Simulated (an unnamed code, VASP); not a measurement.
## CsCu2: VASP beside the unnamed code

INCAR

```
SYSTEM = CsCu2
ALGO = Fast
EDIFF = 1E-6
EDIFFG = -0.04
ENCUT = 600
GGA = PE
IBRION = 2
ISIF = 3
ISMEAR = 0
LASPH = .True.
LCHARG = .False.
LREAL = .False.
LWAVE = .False.
NELM = 100
NSW = 90
PREC = Accurate
SIGMA = 0.1
```

File KPOINTS:

```
k-points
0
Gamma
  4 4 4
  0 0 0
```

File POSCAR:

```
CsCu2
1.0
    0.0000000000      3.2635554252      3.2635554252
    3.2635554252      0.0000000000      3.2635554252
    3.2635554252      3.2635554252      0.0000000000
Cs Cu
1 2
Direct
    0.0000000000      0.0000000000      0.0000000000
    0.2500000000      0.2500000000      0.2500000000
    0.7500000000      0.7500000000      0.7500000000
```

Input for the unnamed code:

```yaml
crystal:
  lattice:
    - [0.0, 3.2635554252, 3.2635554252]
    - [3.2635554252, 0.0, 3.2635554252]
    - [3.2635554252, 3.2635554252, 0.0]
  atoms:
    - { symbol: Cs, position: [0.0, 0.0, 0.0] }
    - { symbol: Cu, position: [0.25, 0.25, 0.25] }
    - { symbol: Cu, position: [0.75, 0.75, 0.75] }
basis:
  ecutwfc: 420
kpoints:
  mp_grid: { grid: [4, 4, 4] }
hamiltonian:
  xc: pbe
scf:
  occupations: { method: gaussian, width: 0.1 }
  lower_state_search: "off"
output:
  forces: true
  stress: true
  eigenvalues: true
relax:
  adjacent_minimum: "off"
  f_tol: 0.04
  max_steps: 70
  cell: { stress_tol: 0.4 }
```

Alike in both runs: task relaxation of cell and atoms; functional PBE; k mesh 4 × 4 × 4; occupations gaussian, width 0.1 eV; no spin polarisation.

|  | VASP | unnamed code |
| --- | --- | --- |
| version | VASP 6.6.1 | unnamed code |
| potentials or method | VASP PAW PBE potentials, release 64 (Cs_sv, Cu) | scalar-relativistic, plane waves, PAW |
| plane-wave cutoff (eV) | 600 | 420 |
| valence electrons in the cell | 31 | 47 |

|  | VASP | unnamed code | unnamed code less VASP |
| --- | --- | --- | --- |
| gap on the k mesh at the Fermi level, each at its own relaxed structure (eV) | none | none | - |
| relaxed volume (Å³/atom) | 43.16 | 43.25 | +0.088 |
| relaxed length of the cell vector where the two differ most in proportion (Å) | 5.679 | 5.682 | +0.0038 |

A gap of «none» marks a metal or a gap that the smearing closes. VASP's potentials hold 31 valence electrons a cell and the unnamed code's 47, so a difference there can come from the potentials and not from the codes.

The k mesh is coarse, so the values compare programs but aren't converged. Neither program's run includes spin-orbit coupling. Noted on VASP's run: the volume moved by over 15 %.

How long it took:

- unnamed code: 17 s of wall time on 1 thread of an Arm Neoverse V2, started by `dft run input.yaml --threads 1 --pin off --max-ram 2560MiB --backend cpu --events-out ev --progress --plain --runs-dir out`.

Each run was timed once on a host shared with other jobs, which can slow it. The unnamed code's time covers its whole relaxation, of 10 steps. The unnamed code was a development build.
